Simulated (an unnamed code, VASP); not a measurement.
## One calculation of Ti14Sn, two programs

```
Ti Sn
1.0
     5.87871    0.00000    0.00000
    -2.93936    5.09112    0.00000
     0.00000    0.00000    9.29704
Ti Sn
14 1
Direct
  0.16261 0.33338 0.11900
  0.33621 0.15682 0.87633
  0.17165 0.82695 0.12170
  0.33777 0.66914 0.38232
  0.14767 0.81862 0.62784
  0.33431 0.65863 0.87113
  0.66611 0.32442 0.12062
  0.82666 0.16383 0.38026
  0.66545 0.35376 0.62750
  0.84040 0.16930 0.87002
  0.66356 0.83791 0.11606
  0.82819 0.66634 0.36907
  0.67904 0.83406 0.62683
  0.83558 0.66375 0.87661
  0.32344 0.16804 0.37945
```

Alike in both runs: task single point; functional PBEsol; k mesh 4 × 4 × 2; occupations methfessel-paxton of order 1, width 0.1 eV; no spin polarisation.

|  | VASP | unnamed code |
| --- | --- | --- |
| version | VASP 6.6.1 | unnamed code |
| potentials or method | VASP PAW PBE potentials, release 64 (Ti_sv, Sn_d), cutoff 400 eV | plane-wave PAW DFT |
| valence electrons in the cell | 182 | 182 |

|  | VASP | unnamed code | unnamed code less VASP |
| --- | --- | --- | --- |
| rms of the force components (eV/Å) | 0.031 | 0.031 | -0.0004 |

VASP's potentials were made for PBE, not for PBEsol, and the unnamed code warns of the same on its side.

Time and hardware:

|  | VASP | unnamed code |
| --- | --- | --- |
| wall time | not given | 4.7 s |
| run on | 1 core | 8 threads |
| processor | Intel Xeon 8259CL | Intel Xeon 6975P-C (Granite Rapids) |
| launch command | `mpirun -np 1 vasp_std > vasp.out` | `dft run input.yaml --threads 8 --pin off --max-ram 19783MiB --backend cpu --events-out ev --progress --plain --runs-dir out` |

Each run was timed once on a shared host, so it is rough. A time includes anything else that the run computed. The unnamed code was a development build. These times show the scale of the cost.
